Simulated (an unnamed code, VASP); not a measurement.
## BaTiO3 in VASP and in the unnamed code

POSCAR

```
BaTiO3
1.0
    3.8952654280      0.0000000000      0.0000000000
    0.0000000000      2.7714148123      2.9904076023
    0.0000000000     -2.7714148123      2.9904076023
Ba Ti O
1 1 3
Direct
    0.0000000000      0.0044061011      0.0044061011
    0.5000000000      0.5135753575      0.5135753575
    0.0000000000      0.4947134013      0.4947134013
    0.5000000000      0.4954342957      0.9880908444
    0.5000000000      0.9880908444      0.4954342957
```

The input INCAR.step1:

```
ALGO     = Normal         # electronic algorithm
EDIFF    = 1E-4           # SCF threshold, eV
ENCUT    = 520            # plane-wave cutoff, eV
GGA      = PE             # functional
ISMEAR   = 0              # smearing method
LASPH    = True           # aspherical terms in the spheres
LCHARG   = False          # write CHGCAR
LDAU     = True           # DFT+U
LDAUJ    = 0 0 0        
LDAUL    = -1 2 -1        # shell
LDAUTYPE = 2            
LDAUU    = 0 4 0          # U, eV
LMAXMIX  = 4              # l up to which the mixer works
LREAL    = False          # projectors in reciprocal space
LWAVE    = True           # write WAVECAR
NBANDS   = 28             # bands
NELM     = 150            # most SCF steps
PREC     = Accurate       # precision mode
SIGMA    = 0.05           # smearing width, eV
```

The input INCAR.step2:

```
ALGO     = Normal         # electronic algorithm
EDIFF    = 1E-6           # SCF threshold, eV
ENCUT    = 520            # plane-wave cutoff, eV
ISIF     = 2              # what is computed and relaxed
ISMEAR   = 0              # smearing method
ISTART   = 1            
LASPH    = True           # aspherical terms in the spheres
LCHARG   = False          # write CHGCAR
LDAU     = True           # DFT+U
LDAUJ    = 0 0 0        
LDAUL    = -1 2 -1        # shell
LDAUPRINT= 1            
LDAUTYPE = 2            
LDAUU    = 0 4 0          # U, eV
LMAXMIX  = 4              # l up to which the mixer works
LMIXTAU  = True         
LREAL    = False          # projectors in reciprocal space
LWAVE    = False          # write WAVECAR
METAGGA  = R2SCAN         # meta-GGA
NBANDS   = 28             # bands
NELM     = 150            # most SCF steps
PREC     = Accurate       # precision mode
SIGMA    = 0.05           # smearing width, eV
```

KPOINTS

```
k-points
0
Gamma
  6 6 6
```

Input for the unnamed code:

```yaml
crystal:
  lattice:
    - [3.895265428, 0.0, 0.0]
    - [0.0, 2.7714148123, 2.9904076023]
    - [0.0, -2.7714148123, 2.9904076023]
  atoms:
    - { symbol: Ba, position: [0.0, 0.0044061011, 0.0044061011] }
    - { symbol: Ti, position: [0.5, 0.5135753575, 0.5135753575] }
    - { symbol: O, position: [0.0, 0.4947134013, 0.4947134013] }
    - { symbol: O, position: [0.5, 0.4954342957, 0.9880908444] }
    - { symbol: O, position: [0.5, 0.9880908444, 0.4954342957] }
basis:
  ecutwfc: 500
kpoints:
  mp_grid: { grid: [6, 6, 6] }
hamiltonian:
  xc: r2scan
  hubbard: { sites: [{ species: Ti, l: d, u_eff: 4.0 }] }
scf:
  occupations: { method: gaussian, width: 0.05 }
output:
  forces: true
  stress: true
  eigenvalues: true
```

Change from the starting cell: strain -0.025 along x and y, +0.050 along z, atoms carried along.

Alike in both runs: task single point; functional r2SCAN; k mesh 6 × 6 × 6; occupations gaussian, width 0.05 eV; no spin polarisation; Hubbard terms Ti d U = 4.0 eV.

```csv
,VASP,unnamed code
version,VASP 6.6.1,unnamed code
potentials or method,"VASP PAW PBE potentials, release 64 (Ba_sv, Ti_sv, O)","scalar-relativistic, plane waves, PAW"
plane-wave cutoff (eV),520,500
valence electrons in the cell,40,40
```

|  | VASP | unnamed code | unnamed code less VASP |
| --- | --- | --- | --- |
| gap on the k mesh at the Fermi level (eV) | 2.60 | 2.60 | -0.002 |
| least direct gap on the mesh (eV) | 2.79 | 2.78 | -0.013 |
| pressure (GPa) | 5.0 | 1.1 | -3.91 |
| traceless stress, the component that is largest in VASP (GPa) | -12.26 | -11.73 | +0.534 |
| rms of the force components (eV/Å) | 0.096 | 0.118 | +0.0215 |

VASP's potentials were made for PBE, not for r2SCAN. The programs project onto different local orbitals, so the same U acts differently, and such runs can settle in different states. Atom by atom the forces differ by 0.183 eV/Å (rms over components).

Spin-orbit coupling is off throughout.

How long it took:

|  | VASP | unnamed code |
| --- | --- | --- |
| wall time | not given | 6.1 s |
| run on | 1 core | 2 threads |
| processor | AMD EPYC 7R13 (Zen 3) | AMD EPYC 9R45 (Zen 5) |
| launch command | `mpirun -np 1 vasp_std > vasp.out` | `dft run input.yaml --threads 2 --pin off --max-ram 5120MiB --backend cpu --events-out ev --progress --plain --runs-dir out` |

Each time is that of a single run on a host shared with other jobs, which can slow it. A time includes anything else that the run computed. The unnamed code was a development build.
